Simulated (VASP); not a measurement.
Input of a VASP 6.6.1 run:

Contents of POSCAR:

```
PtSe2
1.0
    3.6768221210      0.0000000000      0.0000000000
   -1.8384110605      3.1842213620      0.0000000000
    0.0000000000      0.0000000000      5.2038041547
Pt Se
1 2
Direct
    0.0000000000      0.0000000000      0.0000000000
    0.3333333333      0.6666666667      0.2538240282
    0.6666666667      0.3333333333      0.7461759718
```

The input INCAR.step1:

```
PREC     = Accurate       # precision mode
ENCUT    = 520            # plane-wave cutoff, eV
EDIFF    = 1E-5           # SCF threshold, eV
ISMEAR   = -1             # smearing method
SIGMA    = 0.02           # smearing width, eV
LREAL    = F              # projectors in reciprocal space
LASPH    = T              # aspherical terms in the spheres
NELM     = 60             # most SCF steps
ALGO     = Normal         # electronic algorithm
ISIF     = 2              # what is computed and relaxed
LWAVE    = T              # write WAVECAR
LCHARG   = F              # write CHGCAR
GGA      = PE             # functional
NBANDS   = 18             # bands
KPAR     = 4
```

The input INCAR.step2:

```
PREC     = Accurate       # precision mode
ENCUT    = 520            # plane-wave cutoff, eV
EDIFF    = 1E-6           # SCF threshold, eV
ISMEAR   = -1             # smearing method
SIGMA    = 0.02           # smearing width, eV
LREAL    = F              # projectors in reciprocal space
LASPH    = T              # aspherical terms in the spheres
NELM     = 60             # most SCF steps
ALGO     = Normal         # electronic algorithm
ISIF     = 2              # what is computed and relaxed
LWAVE    = F              # write WAVECAR
LCHARG   = F              # write CHGCAR
GGA      = PE             # functional
LHFCALC  = T              # exact exchange
HFSCREEN = 0.2079         # screening, 1/A
PRECFOCK = Normal       
ISTART   = 1            
NBANDS   = 18             # bands
KPAR     = 4
```

KPOINTS

```
Automatic mesh
0
Gamma
  6 6 4
```

Potentials or basis: VASP PAW PBE potentials, release 64 (Pt, Se).

Run with:

```console
$ cat potpaw_PBE.64/Pt/POTCAR potpaw_PBE.64/Se/POTCAR > POTCAR
$ cp INCAR.step1 INCAR
$ mpirun -np 4 vasp_std > vasp.out
$ cp INCAR.step2 INCAR
$ mpirun -np 4 vasp_std > vasp.out
```

Q: What does it give for the band gap on the k mesh?

A: Zero (bands 11 and 12 overlap by 0.04 eV).

Q: What does it give for the largest force?

A: 0.305 eV/Å.

Forces in eV/Å, atoms in the order of the input:
```
Pt   0.000  0.000  0.000
Se   0.000  0.000 -0.305
Se   0.000  0.000  0.305
```

Caveat: the cell differs from its parent crystal (strain -1.4%); the PAW data sets were made with another functional, which shifts forces and pressure a little; spin-orbit coupling is left out, which moves the levels of the heavy elements.

Run time: the HSE06 single point behind this (3 atoms in its input) took 25 min on 4 MPI ranks of Intel Xeon Platinum 8259CL (Skylake/Cascade Lake). The host was shared with other jobs, which can slow a run.
